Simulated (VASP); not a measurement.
# GaAs (F-43m) in VASP: relaxation of cell and atoms with LDA

Aim: the relaxation of cell and atoms of GaAs with LDA.

Program: VASP 6.6.1. These are calculated values, not measurements. Logs are shortened: lines on timing, memory, paths and dates and some standing lists are left out, and cuts for length are marked.

### 1 The cell of the first run

It takes space group F-43m (No. 216, cubic). The conventional cell has a = 5.670 Å, b = 5.670 Å, c = 5.670 Å, α = 90.00°, β = 90.00°, γ = 90.00°. Within 3.2 Å of Ga (site symmetry -43m) lie 4 As at 2.46 Å. As (site symmetry -43m) has 4 Ga at 2.46 Å within 3.2 Å.

### 2 Relaxation of cell and atoms, LDA

The input, INCAR:

```
SYSTEM = GaAs
ALGO = Normal ; EDIFF = 1E-7
EDIFFG = -0.002 ; ENCUT = 500
GGA_COMPAT = .FALSE. ; IBRION = 2
ISIF = 3 ; ISMEAR = 0
LASPH = .TRUE. ; LCHARG = .FALSE.
LREAL = .FALSE. ; LWAVE = .FALSE.
NELM = 120 ; NELMIN = 4
NSW = 100 ; PREC = Accurate
SIGMA = 0.01
```

The input, KPOINTS:

```
k-points
0
G
  12 12 12
  0 0 0
```

The input, POSCAR:

```
GaAs
1.0
    0.0000000000      2.8350000000      2.8350000000
    2.8350000000      0.0000000000      2.8350000000
    2.8350000000      2.8350000000      0.0000000000
Ga As
1 1
Direct
    0.0000000000      0.0000000000      0.0000000000
    0.2500000000      0.2500000000      0.2500000000
```

Potentials or basis: VASP PAW LDA potentials, release 64 (Ga_d, As).

Launch:

```bash
> cat potpaw_LDA.64/Ga_d/POTCAR potpaw_LDA.64/As/POTCAR > POTCAR
> mpirun -np 1 vasp_std > vasp.out
```

OUTCAR:

```text
SYSTEM = GaAs
   EDIFF = 1E-7
   EDIFFG = -0.002
   ENCUT = 500
   IBRION = 2
   ISIF = 3
   ISMEAR = 0
   LASPH = .TRUE.
   LREAL = .FALSE.
   NELM = 120
   NELMIN = 4
   NSW = 100
   PREC = Accurate

 ion  position               nearest neighbor table
   1  0.000  0.000  0.000-   2 2.46   2 2.46   2 2.46   2 2.46
   2  0.250  0.250  0.250-   1 2.46   1 2.46   1 2.46   1 2.46

  LATTYP: Found a face centered cubic cell.
 ALAT       =     5.6700000000

  Lattice vectors:

 A1 = (   0.0000000000,   2.8350000000,   2.8350000000)
 A2 = (   2.8350000000,   0.0000000000,   2.8350000000)
 A3 = (   2.8350000000,   2.8350000000,   0.0000000000)

Analysis of symmetry for initial positions (statically):
=====================================================================
 Subroutine PRICEL returns:
 Original cell was already a primitive cell.

 Routine SETGRP: Setting up the symmetry group for a
 face centered cubic supercell.

 Subroutine GETGRP returns: Found 24 space group operations
 (whereof 24 operations were pure point group operations)
 out of a pool of 48 trial point group operations.

The static configuration has the point symmetry T_d .

Analysis of symmetry for dynamics (positions and initial velocities):
=====================================================================
 Subroutine PRICEL returns:
 Original cell was already a primitive cell.

 Routine SETGRP: Setting up the symmetry group for a
 face centered cubic supercell.

 Subroutine GETGRP returns: Found 24 space group operations
 (whereof 24 operations were pure point group operations)
 out of a pool of 48 trial point group operations.

The dynamic configuration has the point symmetry T_d .

 Subroutine INISYM returns: Found 24 space group operations
 (whereof 24 operations are pure point group operations),
 and found     1 'primitive' translations

----------------------------------------------------------------------------------------

                                     Primitive cell

  volume of cell :      45.5711

  direct lattice vectors                    reciprocal lattice vectors
     0.000000000  2.835000000  2.835000000    -0.176366843  0.176366843  0.176366843
     2.835000000  0.000000000  2.835000000     0.176366843 -0.176366843  0.176366843
     2.835000000  2.835000000  0.000000000     0.176366843  0.176366843 -0.176366843

  length of vectors
     4.009295449  4.009295449  4.009295449     0.305476333  0.305476333  0.305476333

  position of ions in fractional coordinates (direct lattice)
     0.000000000  0.000000000  0.000000000
     0.250000000  0.250000000  0.250000000

  ion indices of the primitive-cell ions
   primitive index   ion index
                 1           1
                 2           2

----------------------------------------------------------------------------------------

 KPOINTS: k-points

Automatic generation of k-mesh.
 Grid dimensions read from file:
 generate k-points for:   12   12   12

 Generating k-lattice:

  Cartesian coordinates                     Fractional coordinates (reciprocal lattice)
    -0.014697237  0.014697237  0.014697237     0.083333333  0.000000000  0.000000000
     0.014697237 -0.014697237  0.014697237     0.000000000  0.083333333  0.000000000
     0.014697237  0.014697237 -0.014697237     0.000000000  0.000000000  0.083333333

  Length of vectors
     0.025456361  0.025456361  0.025456361

  Shift w.r.t. Gamma in fractional coordinates (k-lattice)
     0.000000000  0.000000000  0.000000000

 Subroutine IBZKPT returns following result:
 ===========================================

 Found     72 irreducible k-points:

 Following reciprocal coordinates:
            Coordinates               Weight
  0.000000  0.000000  0.000000      1.000000
  0.083333  0.000000  0.000000      8.000000
  0.166667  0.000000  0.000000      8.000000
  0.250000  0.000000  0.000000      8.000000
  0.333333  0.000000  0.000000      8.000000
  0.416667  0.000000  0.000000      8.000000
[... 16 lines left out ...]
  0.500000  0.166667  0.000000     24.000000
 -0.416667  0.166667  0.000000     24.000000
 [... further k-points ...]
   k-points           NKPTS =     72   k-points in BZ     NKDIM =     72   number of bands    NBANDS=     13
   number of dos      NEDOS =    301   number of ions     NIONS =      2
   total plane-waves  NPLWV =  27000
   dimension x,y,z NGX =    30 NGY =   30 NGZ =   30
   dimension x,y,z NGXF=    60 NGYF=   60 NGZF=   60
   ions per type =               1   1
   NGX,Y,Z   is equivalent  to a cutoff of  12.44, 12.44, 12.44 a.u.
   NGXF,Y,Z  is equivalent  to a cutoff of  24.88, 24.88, 24.88 a.u.
 SYSTEM =  GaAs
   PREC   = accura    normal or accurate (medium, high low for compatibility)
   ISTART =      0    job   : 0-new  1-cont  2-samecut
   ICHARG =      2    charge: 1-file 2-atom 10-const
   ISPIN  =      1    spin polarized calculation?
   LNONCOLLINEAR =      F non collinear calculations
   LSORBIT =      F    spin-orbit coupling
   LASPH  =      T    aspherical Exc in radial PAW
   ENCUT  =  500.0 eV  36.75 Ry    6.06 a.u.   7.31  7.31  7.31*2*pi/ulx,y,z
   NELM   =    120;   NELMIN=  4; NELMDL= -5     # of ELM steps
   EDIFF  = 0.1E-06   stopping-criterion for ELM
   LREAL  =      F    real-space projection
   EDIFFG = -.2E-02   stopping-criterion for IOM
   NSW    =    100    number of steps for IOM
   IBRION =      2    ionic relax: 0-MD 1-quasi-New 2-CG
   NFREE  =      1    steps in history (QN), initial steepest desc. (CG)
   ISIF   =      3    stress and relaxation
   ISYM   =      2    0-nonsym 1-usesym 2-fastsym
   POTIM  = 0.5000    time-step for ionic-motion
   TEBEG  =    0.0;   TEEND  =   0.0 temperature during run
   PSTRESS=    0.0 pullay stress
   NELECT =      18.0000    total number of electrons
   NUPDOWN=      -1.0000    fix difference up-down
   EMIN   =  10.00;   EMAX   =-10.00  energy-range for DOS
   EFERMI =   0.00;   METHOD = LEGACY
   ISMEAR =     0;   SIGMA  =   0.01  broadening in eV -4-tet -1-fermi 0-gaus
   EFERMI_NEDOS =   21; number of points for ismear=-14 and -15
   IALGO  =     38    algorithm
   IMIX   =      4    mixing-type and parameters
     AMIX     =   0.40;   BMIX     =  1.00
     AMIX_MAG =   1.60;   BMIX_MAG =  1.00
  volume/ion in A,a.u.               =      22.79       153.76
  Fermi-wavevector in a.u.,A,eV,Ry     =   1.201165  2.269872 19.630444  1.442797
  Thomas-Fermi vector in A             =   2.336981
   LORBIT       =      0    0 simple, 1 ext, 2 COOP (PROOUT), +10 PAW based schemes
   GGA     = CA    functional components
   LHFCALC =     F    Hartree Fock is set to
   AEXX    =    0.0000 exact exchange contribution
   IVDW    =     0    specifies the selected vdW correction
   LEPSILON=     F    determine dielectric tensor
   LRPA    =     F    only Hartree local field effects (RPA)
 conjugate gradient relaxation of ions
 non-spin polarized calculation
 Gauss-broadening in eV      SIGMA  =   0.01
  energy-cutoff  :      500.00
  volume of cell :       45.57
 maximum number of plane-waves:      1185
 NGX is ok and might be reduce to    30

--------------------------------------- Ionic step        1  -------------------------------------------

 number of electron      17.9999989 magnetization

 Free energy of the ion-electron system (eV)
  ---------------------------------------------------
  ext. energy  EPLUGINS =         0.00000000
  ---------------------------------------------------
  free energy    TOTEN  =        -9.63248163 eV

  energy without entropy =       -9.63248163  energy(sigma->0) =       -9.63248163

 E-fermi :   3.7737     XC(G=0):  -9.8745

 val. band max:        3.7176963833   @ k =   0.0000   0.0000   0.0000
 cond. band min:       3.9857349215   @ k =   0.0000   0.0000   0.0000
 fundamental gap:      0.2680385382
 Fermi energy:         3.7737094582

 k-point     1 :       0.0000    0.0000    0.0000
  band No.  band energies     occupation
      1     -11.1932      2.00000
      2     -11.1932      2.00000
      3     -11.1932      2.00000
      4     -11.1171      2.00000
      5     -11.1171      2.00000
      6      -8.9850      2.00000
      7       3.7177      2.00000
      8       3.7177      2.00000
      9       3.7177      2.00000
     10       3.9857      0.00000
     11       7.3897      0.00000
     12       7.3897      0.00000
     13       7.3897      0.00000
[... 819 lines left out ...]
 POSITION                                       TOTAL-FORCE (eV/Angst)
 -----------------------------------------------------------------------------------
      0.00000      2.79301      2.79301        -0.000000     -0.000000     -0.000000
      1.39651      1.39651      1.39651         0.000000      0.000000      0.000000
 -----------------------------------------------------------------------------------
    total drift:                               -0.000001     -0.000001     -0.000000

  FREE ENERGIE OF THE ION-ELECTRON SYSTEM (eV)
  ---------------------------------------------------
  free  energy   TOTEN  =        -9.6403311714 eV

  energy  without entropy=       -9.6403311714  energy(sigma->0) =       -9.64033117

--------------------------------------- Ionic step        3  -------------------------------------------

 number of electron      18.0000011 magnetization

 Free energy of the ion-electron system (eV)
  ---------------------------------------------------
  ext. energy  EPLUGINS =         0.00000000
  ---------------------------------------------------
  free energy    TOTEN  =        -9.64222907 eV

  energy without entropy =       -9.64222907  energy(sigma->0) =       -9.64222907

 E-fermi :   4.0987     XC(G=0): -10.0128

 val. band max:        4.0187772478   @ k =   0.0000   0.0000   0.0000
 cond. band min:       4.5223568581   @ k =   0.0000   0.0000   0.0000
 fundamental gap:      0.5035796104
 Fermi energy:         4.0986721179

 k-point     1 :       0.0000    0.0000    0.0000
  band No.  band energies     occupation
      1     -10.9509      2.00000
      2     -10.9509      2.00000
      3     -10.9509      2.00000
      4     -10.8671      2.00000
      5     -10.8671      2.00000
      6      -8.9101      2.00000
      7       4.0188      2.00000
      8       4.0188      2.00000
      9       4.0188      2.00000
     10       4.5224      0.00000
     11       7.6986      0.00000
     12       7.6986      0.00000
     13       7.6986      0.00000
[... 390 lines left out ...]
 POSITION                                       TOTAL-FORCE (eV/Angst)
 -----------------------------------------------------------------------------------
      0.00000      0.00000      0.00000         0.000000      0.000000      0.000000
      1.40279      1.40279      1.40279        -0.000000     -0.000000     -0.000000
 -----------------------------------------------------------------------------------
    total drift:                               -0.000001     -0.000001     -0.000000

  FREE ENERGIE OF THE ION-ELECTRON SYSTEM (eV)
  ---------------------------------------------------
  free  energy   TOTEN  =        -9.6422290673 eV

  energy  without entropy=       -9.6422290673  energy(sigma->0) =       -9.64222907

 reached required accuracy - stopping structural energy minimisation
```

It took 68 s on 1 thread of Intel Xeon (Emerald Rapids), shared host; peak memory 0.19 GiB.

What came out:

```
Free energy                           : -9.6422 eV
Relaxed volume                        : 22.08 Å³/atom
Relaxed cell                          : a = 3.968 Å, b = 3.968 Å, c = 3.968 Å, α = 60.00°, β = 60.00°, γ = 60.00°
Space group after relaxing (to 0.1 Å) : F-43m (No. 216)
Energy gained by relaxing             : 4.9 meV/atom
Ionic steps                           : 3
Pressure after relaxing               : 0.0 GPa
Band gap on the k mesh                : 0.50 eV
```

Step by step:
```csv
step,energy change (eV),largest force (eV/Å),pressure (GPa),volume (Å³)
1,0.0000,0.0000,-2.16,45.57
2,-0.0078,0.0000,1.03,43.58
3,-0.0097,0.0000,0.01,44.17
```

Final structure:
```
CELL_PARAMETERS angstrom
0.00000 2.80559 2.80559
2.80559 0.00000 2.80559
2.80559 2.80559 0.00000
ATOMIC_POSITIONS crystal
Ga 0.00000 0.00000 0.00000
As 0.25000 0.25000 0.25000
```

Caveat: semilocal functionals underestimate gaps, and a narrow one can read as zero. A k mesh can miss the band edges.
